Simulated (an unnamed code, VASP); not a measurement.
## Ta4O: VASP beside the unnamed code

Contents of INCAR:

```
PREC = Accurate
ENCUT = 600
EDIFF = 1E-6
ISMEAR = 0
SIGMA = 0.1
LREAL = False
LASPH = True
NELM = 60
ALGO = Normal
ISIF = 3
LWAVE = False
LCHARG = False
GGA = PS
IBRION = 2
NSW = 100
EDIFFG = -0.05
```

The input KPOINTS:

```
regular mesh
0
Gamma
  6 6 4
```

File POSCAR:

```
Ta4O
1.0
    3.2574970000      0.0000000000      0.0000000000
    0.0000000000      3.2574970000      0.0000000000
    0.0000000000      0.0000000000      7.4093410000
Ta O
4 1
Direct
    0.0000000000      0.0000000000      0.5000000000
    0.5000000000      0.5000000000      0.7831580000
    0.5000000000      0.5000000000      0.2168420000
    0.0000000000      0.0000000000      0.0000000000
    0.5000000000      0.5000000000      0.5000000000
```

Input for the unnamed code:

```yaml
crystal:
  lattice:
    - [3.257497, 0.0, 0.0]
    - [0.0, 3.257497, 0.0]
    - [0.0, 0.0, 7.409341]
  atoms:
    - { symbol: Ta, position: [0.0, 0.0, 0.5] }
    - { symbol: Ta, position: [0.5, 0.5, 0.783158] }
    - { symbol: Ta, position: [0.5, 0.5, 0.216842] }
    - { symbol: Ta, position: [0.0, 0.0, 0.0] }
    - { symbol: O, position: [0.5, 0.5, 0.5] }
basis:
  ecutwfc: 420
kpoints:
  mp_grid: { grid: [6, 6, 4] }
hamiltonian:
  xc: pbesol
scf:
  occupations: { method: gaussian, width: 0.1 }
output:
  forces: true
  stress: true
  eigenvalues: true
relax:
  adjacent_minimum: "off"
  f_tol: 0.05
  max_steps: 80
  cell: { stress_tol: 0.5 }
```

Alike in both runs: task relaxation of cell and atoms; functional PBEsol; k mesh 6 × 6 × 4; occupations gaussian, width 0.1 eV; no spin polarisation.

```csv
,VASP,unnamed code
version,VASP 6.6.1,unnamed code
potentials or method,"VASP PAW PBE potentials, release 64 (Ta_pv, O)","scalar-relativistic, plane waves, PAW"
plane-wave cutoff (eV),600,420
valence electrons in the cell,50,58
```

```tsv
	VASP	unnamed code	unnamed code less VASP
gap on the k mesh at the Fermi level, each at its own relaxed structure (eV)	none	none	-
relaxed volume (Å³/atom)	15.19	15.14	-0.043
relaxed length of the cell vector where the two differ most in proportion (Å)	3.209	3.203	-0.0055
```

VASP's potentials were made for PBE, not for PBEsol. A gap of «none» marks a metal or a gap that the smearing closes. VASP's potentials hold 50 valence electrons a cell and the unnamed code's 58, so a difference there can come from the potentials and not from the codes.

Spin-orbit coupling is off throughout.

Cost of the runs:

|  | VASP | unnamed code |
| --- | --- | --- |
| wall time | not given | 14 s |
| run on | 1 core | 1 thread |
| processor | Intel Xeon Platinum 8488C (Sapphire Rapids) | Intel Xeon 6975P-C (Granite Rapids) |
| launch command | `mpirun -np 1 vasp_std > vasp.out` | `dft run input.yaml --threads 1 --pin off --max-ram 2560MiB --backend cpu --events-out ev --progress --plain --runs-dir out` |

Each run was timed once on a host shared with other jobs, which can slow it. The unnamed code's time covers its whole relaxation, of 5 steps. The unnamed code was a development build. These times show the scale of the cost.
